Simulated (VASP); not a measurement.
# Rb3LaTe3 (P1) in VASP: single point with PBEsol

Aim: the single point of Rb3LaTe3 with PBEsol.

All numbers are computed with VASP 6.6.1; they aren't measurements. Logs are shortened: lines on timing, memory, paths and dates and some standing lists are left out, and cuts for length are marked.

**1. The cell of the first run**

The typed cell holds 7 atoms: a = 6.634 Å, b = 6.635 Å, c = 6.638 Å, α = 97.37°, β = 97.36°, γ = 97.36°.

**2. Single point, PBEsol**

INCAR

```
  PREC = Accurate
  ENCUT = 500
  EDIFF = 1E-6
  ISMEAR = -1
  SIGMA = 0.05
  LREAL = False
  LASPH = True
  NELM = 200
  ALGO = Normal
  ISIF = 2
  LWAVE = False
  LCHARG = False
  GGA = PS
  NBANDS = 37
  GGA_COMPAT = False
  LMAXMIX = 6
```

KPOINTS

```
Automatic mesh
0
Gamma
  4 4 4
```

POSCAR

```
Rb3LaTe3
1.0
    4.9823714844      2.8767578191      3.3033656219
   -4.9829780829      2.8774977833      3.3036030599
    0.0003195031     -5.7562660807      3.3051800169
Rb La Te
3 1 3
Direct
    0.5623663811      0.5493522089      0.1718507645
    0.5609647408      0.1681359059      0.5511435286
    0.1813808655      0.5490515263      0.5528353816
    1.0148376214      1.0027985234      1.0055932713
    0.5021357471      1.0025244762      1.0049124419
    1.0147057924      1.0023912572      0.4922702570
    1.0162241543      0.4894556732      1.0065253845
```

Potentials or basis: VASP PAW PBE potentials, release 64 (Rb_sv, La, Te).

Command:

```sh
cat potpaw_PBE.64/Rb_sv/POTCAR potpaw_PBE.64/La/POTCAR potpaw_PBE.64/Te/POTCAR > POTCAR
mpirun -np 1 vasp_std > vasp.out
```

OUTCAR:

```text
PREC = Accurate
   ENCUT = 500
   EDIFF = 1E-6
   ISMEAR = -1
   LREAL = False
   LASPH = True
   NELM = 200
   ISIF = 2
   GGA = PS

 ion  position               nearest neighbor table
   1  0.562  0.549  0.172-   7 3.39   5 3.39   7 3.60   5 3.61   2 3.79   3 3.80   6 4.12   4 4.32
                             2 4.53   3 4.54   3 4.54   2 4.55   4 4.70
   2  0.561  0.168  0.551-   6 3.39   5 3.39   6 3.61   5 3.61   3 3.79   1 3.79   7 4.14   4 4.33
                             1 4.53   3 4.54   3 4.54   1 4.55   4 4.70
   3  0.181  0.549  0.553-   7 3.39   6 3.39   7 3.61   6 3.61   2 3.79   1 3.80   5 4.12   4 4.32
                             2 4.54   1 4.54   1 4.54   2 4.54   4 4.70
   4  0.015  0.003  0.006-   7 3.23   6 3.23   5 3.23   5 3.40   6 3.41   7 3.41   1 4.32   3 4.32
                             2 4.33   2 4.70   3 4.70   1 4.70
   5  0.502  0.003  0.005-   4 3.23   2 3.39   1 3.39   4 3.40   2 3.61   1 3.61   3 4.12
   6  0.015  0.002  0.492-   4 3.23   2 3.39   3 3.39   4 3.41   2 3.61   3 3.61   1 4.12
   7  0.016  0.489  0.007-   4 3.23   3 3.39   1 3.39   4 3.41   1 3.60   3 3.61   2 4.14

  LATTYP: Found a triclinic cell.
 ALAT       =     6.6350476445
 B/A-ratio  =     1.5019258537
 C/A-ratio  =     1.0003969445
 COS(alpha) =     0.0001006642
 COS(beta)  =     0.1282030278
 COS(gamma) =     0.7510526996

  Lattice vectors:

 A1 = (   4.9829780829,  -2.8774977833,  -3.3036030599)
 A2 = (   9.9653495673,  -0.0007399642,  -0.0002374380)
 A3 = (   0.0003195031,  -5.7562660807,   3.3051800169)

Analysis of symmetry for initial positions (statically):
=====================================================================
 Subroutine PRICEL returns:
 Original cell was already a primitive cell.

 Routine SETGRP: Setting up the symmetry group for a
 triclinic supercell.

 Subroutine GETGRP returns: Found  1 space group operations
 (whereof  1 operations were pure point group operations)
 out of a pool of  2 trial point group operations.

The static configuration has the point symmetry C_1 .

Analysis of symmetry for dynamics (positions and initial velocities):
=====================================================================
 Subroutine PRICEL returns:
 Original cell was already a primitive cell.

 Routine SETGRP: Setting up the symmetry group for a
 triclinic supercell.

 Subroutine GETGRP returns: Found  1 space group operations
 (whereof  1 operations were pure point group operations)
 out of a pool of  2 trial point group operations.

The dynamic configuration has the point symmetry C_1 .

 Subroutine INISYM returns: Found  1 space group operations
 (whereof  1 operations are pure point group operations),
 and found     1 'primitive' translations

----------------------------------------------------------------------------------------

                                     Primitive cell

  volume of cell :     284.2632

  direct lattice vectors                    reciprocal lattice vectors
     4.982371484  2.876757819  3.303365622     0.100354416  0.057941709  0.100900958
    -4.982978083  2.877497783  3.303603060    -0.100341004  0.057927230  0.100895142
     0.000319503 -5.756266081  3.305180017    -0.000006196 -0.115809494  0.100862809

  length of vectors
     6.634152967  6.635047645  6.637681390     0.153653030  0.153634992  0.153574559

  position of ions in fractional coordinates (direct lattice)
     0.562366381  0.549352209  0.171850765
     0.560964741  0.168135906  0.551143529
     0.181380866  0.549051526  0.552835382
     0.014837621  0.002798523  0.005593271
     0.502135747  0.002524476  0.004912442
     0.014705792  0.002391257  0.492270257
     0.016224154  0.489455673  0.006525385

  ion indices of the primitive-cell ions
   primitive index   ion index
                 1           1
                 2           2
                 3           3
                 4           4
                 5           5
                 6           6
                 7           7

----------------------------------------------------------------------------------------

 KPOINTS: Automatic mesh

Automatic generation of k-mesh.
 Grid dimensions read from file:
 generate k-points for:    4    4    4

 Generating k-lattice:

  Cartesian coordinates                     Fractional coordinates (reciprocal lattice)
     0.025088604  0.014485427  0.025225240     0.250000000  0.000000000 -0.000000000
    -0.025085251  0.014481807  0.025223786     0.000000000  0.250000000 -0.000000000
    -0.000001549 -0.028952373  0.025215702     0.000000000  0.000000000  0.250000000

  Length of vectors
     0.038413258  0.038408748  0.038393640

  Shift w.r.t. Gamma in fractional coordinates (k-lattice)
     0.000000000  0.000000000  0.000000000

 Subroutine IBZKPT returns following result:
 ===========================================

 Found     36 irreducible k-points:

 Following reciprocal coordinates:
            Coordinates               Weight
  0.000000  0.000000  0.000000      1.000000
  0.250000  0.000000  0.000000      2.000000
  0.500000  0.000000  0.000000      1.000000
 -0.000000  0.250000  0.000000      2.000000
  0.250000  0.250000 -0.000000      2.000000
  0.500000  0.250000  0.000000      2.000000
[... 16 lines left out ...]
  0.000000 -0.250000  0.250000      2.000000
  0.250000 -0.250000  0.250000      2.000000
 [... further k-points ...]
   k-points           NKPTS =     36   k-points in BZ     NKDIM =     36   number of bands    NBANDS=     37
   number of dos      NEDOS =    301   number of ions     NIONS =      7
   total plane-waves  NPLWV = 110592
   dimension x,y,z NGX =    48 NGY =   48 NGZ =   48
   dimension x,y,z NGXF=    96 NGYF=   96 NGZF=   96
   ions per type =               3   1   3
   NGX,Y,Z   is equivalent  to a cutoff of  12.03, 12.03, 12.02 a.u.
   NGXF,Y,Z  is equivalent  to a cutoff of  24.06, 24.05, 24.04 a.u.
 SYSTEM =  unknown system
   PREC   = accura    normal or accurate (medium, high low for compatibility)
   ISTART =      0    job   : 0-new  1-cont  2-samecut
   ICHARG =      2    charge: 1-file 2-atom 10-const
   ISPIN  =      1    spin polarized calculation?
   LNONCOLLINEAR =      F non collinear calculations
   LSORBIT =      F    spin-orbit coupling
   LASPH  =      T    aspherical Exc in radial PAW
   ENCUT  =  500.0 eV  36.75 Ry    6.06 a.u.  12.10 12.10 12.10*2*pi/ulx,y,z
   NELM   =    200;   NELMIN=  2; NELMDL= -5     # of ELM steps
   EDIFF  = 0.1E-05   stopping-criterion for ELM
   LREAL  =      F    real-space projection
   EDIFFG = 0.1E-04   stopping-criterion for IOM
   NSW    =      0    number of steps for IOM
   IBRION =     -1    ionic relax: 0-MD 1-quasi-New 2-CG
   NFREE  =      0    steps in history (QN), initial steepest desc. (CG)
   ISIF   =      2    stress and relaxation
   ISYM   =      2    0-nonsym 1-usesym 2-fastsym
   POTIM  = 0.5000    time-step for ionic-motion
   TEBEG  =    0.0;   TEEND  =   0.0 temperature during run
   PSTRESS=    0.0 pullay stress
   NELECT =      56.0000    total number of electrons
   NUPDOWN=      -1.0000    fix difference up-down
   EMIN   =  10.00;   EMAX   =-10.00  energy-range for DOS
   EFERMI =   0.00;   METHOD = LEGACY
   ISMEAR =    -1;   SIGMA  =   0.05  broadening in eV -4-tet -1-fermi 0-gaus
   EFERMI_NEDOS =   21; number of points for ismear=-14 and -15
   IALGO  =     38    algorithm
   IMIX   =      4    mixing-type and parameters
     AMIX     =   0.40;   BMIX     =  1.00
     AMIX_MAG =   1.60;   BMIX_MAG =  1.00
  volume/ion in A,a.u.               =      40.61       274.04
  Fermi-wavevector in a.u.,A,eV,Ry     =   0.952571  1.800098 12.345808  0.907391
  Thomas-Fermi vector in A             =   2.081146
   LORBIT       =      0    0 simple, 1 ext, 2 COOP (PROOUT), +10 PAW based schemes
   GGA     = PS    functional components
   LHFCALC =     F    Hartree Fock is set to
   AEXX    =    0.0000 exact exchange contribution
   IVDW    =     0    specifies the selected vdW correction
   LEPSILON=     F    determine dielectric tensor
   LRPA    =     F    only Hartree local field effects (RPA)
 non-spin polarized calculation
  energy-cutoff  :      500.00
  volume of cell :      284.26
 maximum number of plane-waves:      7237
   NGX = 25   NGY = 25   NGZ = 25

 number of electron      55.9999998 magnetization

 Free energy of the ion-electron system (eV)
  ---------------------------------------------------
  ext. energy  EPLUGINS =         0.00000000
  ---------------------------------------------------
  free energy    TOTEN  =       -26.60858786 eV

  energy without entropy =      -26.60858528  energy(sigma->0) =      -26.60858657

 E-fermi :   3.2029     XC(G=0):  -8.1355

 val. band max:        2.6727888849   @ k =   0.0000   0.0000   0.0000
 cond. band min:       3.6839133811   @ k =   0.0000   0.0000   0.0000
 fundamental gap:      1.0111244963
 Fermi energy:         3.2028599759

 k-point     1 :       0.0000    0.0000    0.0000
  band No.  band energies     occupation
      1     -29.9758      2.00000
      2     -24.2472      2.00000
      3     -24.1983      2.00000
      4     -24.1958      2.00000
      5     -13.7213      2.00000
      6     -13.6477      2.00000
[... 29 lines left out ...]
     36       5.0052      0.00000
     37       5.0694      0.00000

 k-point     2 :       0.2500    0.0000    0.0000
  band No.  band energies     occupation
      1     -29.9758      2.00000
      2     -24.2452      2.00000
      3     -24.1994      2.00000
      4     -24.1966      2.00000
      5     -13.7235      2.00000
      6     -13.6547      2.00000
[... 29 lines left out ...]
     36       5.0080      0.00000
     37       5.0741      0.00000
[... 838 lines left out ...]
     36       4.9889      0.00000
     37       5.1778      0.00000

 k-point    24 :       0.2500   -0.2500    0.2500
  band No.  band energies     occupation
      1     -29.9759      2.00000
      2     -24.2413      2.00000
      3     -24.2010      2.00000
      4     -24.1988      2.00000
      5     -13.7278      2.00000
      6     -13.6586      2.00000
[... 29 lines left out ...]
     36       5.0038      0.00000
     37       5.1604      0.00000

 [... further k-points ...]

------------------------ aborting loop because EDIFF is reached ----------------------------------------

  FORCE on cell =-STRESS in cart. coord.  units (eV):
  Direction    XX          YY          ZZ          XY          YZ          ZX
  --------------------------------------------------------------------------------------
  -------------------------------------------------------------------------------------
  Total        0.0771751      0.0737340      0.0644648      0.0040524      0.0069221      0.0065138
  in kB        0.4349778      0.4155828      0.3633396      0.0228402      0.0390147      0.0367135
  external PRESSURE =       0.4046334 kB  Pullay stress =       0.0000000 kB

 VOLUME and BASIS-vectors are now :
 -----------------------------------------------------------------------------
  energy-cutoff  :      500.00
  volume of cell :      284.26
      direct lattice vectors                 reciprocal lattice vectors
     4.982371484  2.876757819  3.303365622     0.100354416  0.057941709  0.100900958
    -4.982978083  2.877497783  3.303603060    -0.100341004  0.057927230  0.100895142
     0.000319503 -5.756266081  3.305180017    -0.000006196 -0.115809494  0.100862809

 POSITION                                       TOTAL-FORCE (eV/Angst)
 -----------------------------------------------------------------------------------
      0.06456      2.20933      4.24054         0.000892     -0.005630     -0.000028
      1.95729     -1.07496      4.23015        -0.004192      0.001116      0.002810
     -1.83203     -1.08058      4.24024         0.003209      0.004002      0.000880
      0.05998      0.01854      0.07675         0.002031      0.002774      0.001737
      2.48925      1.42351      1.68331        -0.004213     -0.001766     -0.001688
      0.06151     -2.78445      1.68352         0.001338      0.001618      0.000129
     -2.35811      1.41752      1.69213         0.000934     -0.002114     -0.003840
 -----------------------------------------------------------------------------------
    total drift:                                0.000087     -0.000175      0.000359

  FREE ENERGIE OF THE ION-ELECTRON SYSTEM (eV)
  ---------------------------------------------------
  free  energy   TOTEN  =       -26.6085878575 eV

  energy  without entropy=      -26.6085852847  energy(sigma->0) =      -26.60858657
```

Wall time 3.9 min (1 thread of Intel Xeon Platinum 8488C (Sapphire Rapids), shared host); peak memory 0.55 GiB.

Results:

```
Free energy            : -26.6086 eV
Pressure               : 0.0 GPa
Largest force          : 0.006 eV/Å
Band gap on the k mesh : 1.01 eV
```

Forces on the atoms (eV/Å):
```
Rb   0.001 -0.006  0.000
Rb  -0.004  0.001  0.003
Rb   0.003  0.004  0.001
La   0.002  0.003  0.002
Te  -0.004 -0.002 -0.002
Te   0.001  0.002  0.000
Te   0.001 -0.002 -0.004
```

Caveat: the PAW data sets were made with another functional, which shifts forces and pressure a little; spin-orbit coupling is left out, which moves the levels of the heavy elements.
